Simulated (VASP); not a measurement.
# ZnS (Fm-3m) in VASP: a series of runs

The runs below take ZnS through single point, with r2SCAN.

Program: VASP 6.6.1. These are calculated values, not measurements. Logs are shortened: lines on timing, memory, paths and dates and some standing lists are left out, and cuts for length are marked.

## 1. The cell of the first run

Symmetry: Fm-3m, No. 225, cubic system. The conventional cell has a = 4.699 Å, b = 4.699 Å, c = 4.699 Å, α = 90.00°, β = 90.00°, γ = 90.00°. Within 3.1 Å of S (site symmetry m-3m) lie 6 Zn at 2.35 Å. Zn (site symmetry m-3m) has 6 S at 2.35 Å within 3.1 Å.

## 2. Single point, r2SCAN (12.97 Å³/atom)

POSCAR

```
ZnS
1.0
    0.0000000000      2.3495984941      2.3495984941
    2.3495984941      0.0000000000      2.3495984941
    2.3495984941      2.3495984941      0.0000000000
S Zn
1 1
Direct
    0.0000000000      0.0000000000      0.0000000000
    0.5000000000      0.5000000000      0.5000000000
```

INCAR.step1

```
PREC = Accurate ; ENCUT = 550
ISMEAR = 0 ; SIGMA = 0.05
LREAL = F ; LASPH = T
NELM = 120 ; NBANDS = 16
GGA = PE ; ALGO = Normal
EDIFF = 1E-5 ; LWAVE = T
LCHARG = F ; GGA_COMPAT = F
```

INCAR.step2

```
PREC = Accurate ; ENCUT = 550
EDIFF = 1E-6 ; ISMEAR = 0
SIGMA = 0.05 ; LREAL = F
LASPH = T ; NELM = 120
ALGO = Normal ; ISIF = 2
LWAVE = F ; LCHARG = T
METAGGA = R2SCAN ; LMIXTAU = T
LELF = T ; LVHAR = T
NBANDS = 16 ; ISTART = 1
GGA_COMPAT = F
```

KPOINTS

```
regular mesh
0
Gamma
  12 12 12
```

Potentials or basis: VASP PAW PBE potentials, release 64 (S, Zn).

Started as:

```console
$ cat potpaw_PBE.64/S/POTCAR potpaw_PBE.64/Zn/POTCAR > POTCAR
$ cp INCAR.step1 INCAR
$ mpirun -np 1 vasp_std > vasp.out
$ cp INCAR.step2 INCAR
$ mpirun -np 1 vasp_std > vasp.out
```

OUTCAR:

```text
PREC = Accurate
   ENCUT = 550
   EDIFF = 1E-6
   ISMEAR = 0
   LREAL = F
   LASPH = T
   NELM = 120
   ISIF = 2
   METAGGA = R2SCAN
   ISTART = 1

 ion  position               nearest neighbor table
   1  0.000  0.000  0.000-   2 2.35   2 2.35   2 2.35   2 2.35   2 2.35   2 2.35
   2  0.500  0.500  0.500-   1 2.35   1 2.35   1 2.35   1 2.35   1 2.35   1 2.35

  LATTYP: Found a face centered cubic cell.
 ALAT       =     4.6991969882

  Lattice vectors:

 A1 = (   0.0000000000,   2.3495984941,   2.3495984941)
 A2 = (   2.3495984941,   0.0000000000,   2.3495984941)
 A3 = (   2.3495984941,   2.3495984941,   0.0000000000)

Analysis of symmetry for initial positions (statically):
=====================================================================
 Subroutine PRICEL returns:
 Original cell was already a primitive cell.

 Routine SETGRP: Setting up the symmetry group for a
 face centered cubic supercell.

 Subroutine GETGRP returns: Found 48 space group operations
 (whereof 48 operations were pure point group operations)
 out of a pool of 48 trial point group operations.

The static configuration has the point symmetry O_h .

Analysis of symmetry for dynamics (positions and initial velocities):
=====================================================================
 Subroutine PRICEL returns:
 Original cell was already a primitive cell.

 Routine SETGRP: Setting up the symmetry group for a
 face centered cubic supercell.

 Subroutine GETGRP returns: Found 48 space group operations
 (whereof 48 operations were pure point group operations)
 out of a pool of 48 trial point group operations.

The dynamic configuration has the point symmetry O_h .

 Subroutine INISYM returns: Found 48 space group operations
 (whereof 48 operations are pure point group operations),
 and found     1 'primitive' translations

----------------------------------------------------------------------------------------

                                     Primitive cell

  volume of cell :      25.9424

  direct lattice vectors                    reciprocal lattice vectors
     0.000000000  2.349598494  2.349598494    -0.212802315  0.212802315  0.212802315
     2.349598494  0.000000000  2.349598494     0.212802315 -0.212802315  0.212802315
     2.349598494  2.349598494  0.000000000     0.212802315  0.212802315 -0.212802315

  length of vectors
     3.322834056  3.322834056  3.322834056     0.368584422  0.368584422  0.368584422

  position of ions in fractional coordinates (direct lattice)
     0.000000000  0.000000000  0.000000000
     0.500000000  0.500000000  0.500000000

  ion indices of the primitive-cell ions
   primitive index   ion index
                 1           1
                 2           2

----------------------------------------------------------------------------------------

 KPOINTS: regular mesh

Automatic generation of k-mesh.
 Grid dimensions read from file:
 generate k-points for:   12   12   12

 Generating k-lattice:

  Cartesian coordinates                     Fractional coordinates (reciprocal lattice)
    -0.017733526  0.017733526  0.017733526     0.083333333  0.000000000  0.000000000
     0.017733526 -0.017733526  0.017733526     0.000000000  0.083333333  0.000000000
     0.017733526  0.017733526 -0.017733526     0.000000000  0.000000000  0.083333333

  Length of vectors
     0.030715369  0.030715369  0.030715369

  Shift w.r.t. Gamma in fractional coordinates (k-lattice)
     0.000000000  0.000000000  0.000000000

 Subroutine IBZKPT returns following result:
 ===========================================

 Found     72 irreducible k-points:

 Following reciprocal coordinates:
            Coordinates               Weight
  0.000000  0.000000  0.000000      1.000000
  0.083333  0.000000  0.000000      8.000000
  0.166667  0.000000  0.000000      8.000000
  0.250000  0.000000  0.000000      8.000000
  0.333333  0.000000  0.000000      8.000000
  0.416667  0.000000  0.000000      8.000000
[... 16 lines left out ...]
  0.500000  0.166667  0.000000     24.000000
 -0.416667  0.166667  0.000000     24.000000
 [... further k-points ...]
   k-points           NKPTS =     72   k-points in BZ     NKDIM =     72   number of bands    NBANDS=     16
   number of dos      NEDOS =    301   number of ions     NIONS =      2
   total plane-waves  NPLWV =  21952
   dimension x,y,z NGX =    28 NGY =   28 NGZ =   28
   dimension x,y,z NGXF=    56 NGYF=   56 NGZF=   56
   ions per type =               1   1
   NGX,Y,Z   is equivalent  to a cutoff of  14.01, 14.01, 14.01 a.u.
   NGXF,Y,Z  is equivalent  to a cutoff of  28.02, 28.02, 28.02 a.u.
 SYSTEM =  unknown system
   PREC   = accura    normal or accurate (medium, high low for compatibility)
   ISTART =      1    job   : 0-new  1-cont  2-samecut
   ICHARG =      0    charge: 1-file 2-atom 10-const
   ISPIN  =      1    spin polarized calculation?
   LNONCOLLINEAR =      F non collinear calculations
   LSORBIT =      F    spin-orbit coupling
   LASPH  =      T    aspherical Exc in radial PAW
   ENCUT  =  550.0 eV  40.42 Ry    6.36 a.u.   6.35  6.35  6.35*2*pi/ulx,y,z
   NELM   =    120;   NELMIN=  2; NELMDL=  0     # of ELM steps
   EDIFF  = 0.1E-05   stopping-criterion for ELM
   LREAL  =      F    real-space projection
   EDIFFG = 0.1E-04   stopping-criterion for IOM
   NSW    =      0    number of steps for IOM
   IBRION =     -1    ionic relax: 0-MD 1-quasi-New 2-CG
   NFREE  =      0    steps in history (QN), initial steepest desc. (CG)
   ISIF   =      2    stress and relaxation
   ISYM   =      2    0-nonsym 1-usesym 2-fastsym
   POTIM  = 0.5000    time-step for ionic-motion
   TEBEG  =    0.0;   TEEND  =   0.0 temperature during run
   PSTRESS=    0.0 pullay stress
   NELECT =      18.0000    total number of electrons
   NUPDOWN=      -1.0000    fix difference up-down
   EMIN   =  10.00;   EMAX   =-10.00  energy-range for DOS
   EFERMI =   0.00;   METHOD = LEGACY
   ISMEAR =     0;   SIGMA  =   0.05  broadening in eV -4-tet -1-fermi 0-gaus
   EFERMI_NEDOS =   21; number of points for ismear=-14 and -15
   IALGO  =     38    algorithm
   IMIX   =      4    mixing-type and parameters
     AMIX     =   0.40;   BMIX     =  1.00
     AMIX_MAG =   1.60;   BMIX_MAG =  1.00
  volume/ion in A,a.u.               =      12.97        87.53
  Fermi-wavevector in a.u.,A,eV,Ry     =   1.449312  2.738803 28.579126  2.100506
  Thomas-Fermi vector in A             =   2.567053
   LORBIT       =      0    0 simple, 1 ext, 2 COOP (PROOUT), +10 PAW based schemes
   METAGGA = R2SCAN    functional components
   LHFCALC =     F    Hartree Fock is set to
   AEXX    =    0.0000 exact exchange contribution
   IVDW    =     0    specifies the selected vdW correction
   LEPSILON=     F    determine dielectric tensor
   LRPA    =     F    only Hartree local field effects (RPA)
 non-spin polarized calculation
 Gauss-broadening in eV      SIGMA  =   0.05
  energy-cutoff  :      550.00
  volume of cell :       25.94
 maximum number of plane-waves:       769
 NGX is ok and might be reduce to    28

 number of electron      17.9999990 magnetization

 Free energy of the ion-electron system (eV)
  ---------------------------------------------------
  ext. energy  EPLUGINS =         0.00000000
  ---------------------------------------------------
  free energy    TOTEN  =       -17.64171318 eV

  energy without entropy =      -17.64149006  energy(sigma->0) =      -17.64160162

 E-fermi :   6.6122     XC(G=0): -12.8299

 val. band max:        6.5975406500   @ k =   0.5000   0.5000   0.0000
 cond. band min:       6.9350068864   @ k =   0.4167   0.4167   0.0000
 fundamental gap:      0.3374662364
 Fermi energy:         6.6121944759

 k-point     1 :       0.0000    0.0000    0.0000
  band No.  band energies     occupation
      1     -10.1228      2.00000
      2      -0.7232      2.00000
      3      -0.7232      2.00000
      4      -0.6654      2.00000
      5      -0.6654      2.00000
      6      -0.6654      2.00000
[... 8 lines left out ...]
     15      19.6989      0.00000
     16      20.1964      0.00000

 k-point     2 :       0.0833    0.0000    0.0000
  band No.  band energies     occupation
      1     -10.0075      2.00000
      2      -0.7655      2.00000
      3      -0.7655      2.00000
      4      -0.6903      2.00000
      5      -0.6500      2.00000
      6      -0.6500      2.00000
[... 8 lines left out ...]
     15      18.2720      0.00000
     16      20.3515      0.00000

 k-point     3 :       0.1667    0.0000    0.0000
  band No.  band energies     occupation
      1      -9.6694      2.00000
      2      -0.8876      2.00000
      3      -0.8876      2.00000
      4      -0.7828      2.00000
      5      -0.5967      2.00000
      6      -0.5967      2.00000
[... 8 lines left out ...]
     15      17.6050      0.00000
     16      19.9083      0.00000

 k-point     4 :       0.2500    0.0000    0.0000
  band No.  band energies     occupation
      1      -9.1346      2.00000
      2      -1.0486      2.00000
      3      -1.0486      2.00000
      4      -1.0216      2.00000
      5      -0.5202      2.00000
      6      -0.5202      2.00000
[... 8 lines left out ...]
     15      18.3894      0.00000
     16      19.6591      0.00000
[... 324 lines left out ...]
 k-point    22 :       0.4167    0.1667    0.0000
  band No.  band energies     occupation
      1      -7.9955      2.00000
      2      -1.7902      2.00000
      3      -1.1322      2.00000
      4      -1.0665      2.00000
      5      -0.4448      2.00000
      6      -0.3714      2.00000
[... 8 lines left out ...]
     15      22.1249      0.00000
     16      23.2950      0.00000

 k-point    23 :       0.5000    0.1667    0.0000
  band No.  band energies     occupation
      1      -7.5012      2.00000
      2      -2.1798      2.00000
      3      -1.2586      2.00000
      4      -1.1978      2.00000
      5      -0.3782      2.00000
      6      -0.3477      2.00000
[... 8 lines left out ...]
     15      22.2516      0.00000
     16      24.5846      0.00000

 k-point    24 :      -0.4167    0.1667    0.0000
  band No.  band energies     occupation
      1      -7.4074      2.00000
      2      -2.3019      2.00000
      3      -1.2740      2.00000
      4      -1.2304      2.00000
      5      -0.3680      2.00000
      6      -0.3380      2.00000
[... 8 lines left out ...]
     15      20.9202      0.00000
     16      23.8262      0.00000

 [... further k-points ...]

------------------------ aborting loop because EDIFF is reached ----------------------------------------

  FORCE on cell =-STRESS in cart. coord.  units (eV):
  Direction    XX          YY          ZZ          XY          YZ          ZX
  --------------------------------------------------------------------------------------
  -------------------------------------------------------------------------------------
  Total        5.7922856      5.7922856      5.7922856     -0.0000000      0.0000000     -0.0000000
  in kB      357.7252434    357.7252434    357.7252434     -0.0000000      0.0000000     -0.0000000
  external PRESSURE =     357.7252434 kB  Pullay stress =       0.0000000 kB

 VOLUME and BASIS-vectors are now :
 -----------------------------------------------------------------------------
  energy-cutoff  :      550.00
  volume of cell :       25.94
      direct lattice vectors                 reciprocal lattice vectors
     0.000000000  2.349598494  2.349598494    -0.212802315  0.212802315  0.212802315
     2.349598494  0.000000000  2.349598494     0.212802315 -0.212802315  0.212802315
     2.349598494  2.349598494  0.000000000     0.212802315  0.212802315 -0.212802315

 POSITION                                       TOTAL-FORCE (eV/Angst)
 -----------------------------------------------------------------------------------
      0.00000      0.00000      0.00000         0.000000     -0.000000      0.000000
      2.34960      2.34960      2.34960         0.000000      0.000000     -0.000000
 -----------------------------------------------------------------------------------
    total drift:                                0.000000      0.000000      0.000000

  FREE ENERGIE OF THE ION-ELECTRON SYSTEM (eV)
  ---------------------------------------------------
  free  energy   TOTEN  =       -17.6417131813 eV

  energy  without entropy=      -17.6414900556  energy(sigma->0) =      -17.64160162
```

Run time: 3.5 min. Hardware: 1 thread of Intel Xeon 8259CL, shared host; peak memory 0.15 GiB.

Results:

```
Free energy            : -17.6417 eV
Pressure               : 35.8 GPa
Band gap on the k mesh : 0.04 eV (least direct gap 3.78 eV)
```

Levels at points of the mesh, in eV from the valence-band top:
```
           k point  band 5  band 6  band 7  band 8  band 9  band 10  band 11  band 12  band 13  band 14
(0.00, 0.00, 0.00)   -7.22   -7.22   -1.00   -1.00   -1.00     4.70     9.35     9.35     9.35    13.15
(0.50, 0.00, 0.00)   -6.92   -6.92   -6.19   -0.06   -0.06     4.40     5.68     5.68    10.55    15.37
(0.50, 0.50, 0.00)   -6.82   -6.82   -6.04   -3.73   -3.73     0.04     5.12    15.42    15.76    15.76
```

Caveat: the cell stands under pressure; the smearing spreads over this small gap; semilocal functionals underestimate gaps, and a narrow one can read as zero; the PAW data sets were made with another functional, which shifts forces and pressure a little.

(Continued in part 2 of 2.)

The gap in the log of VASP goes by the Fermi energy; the results here count the filled bands.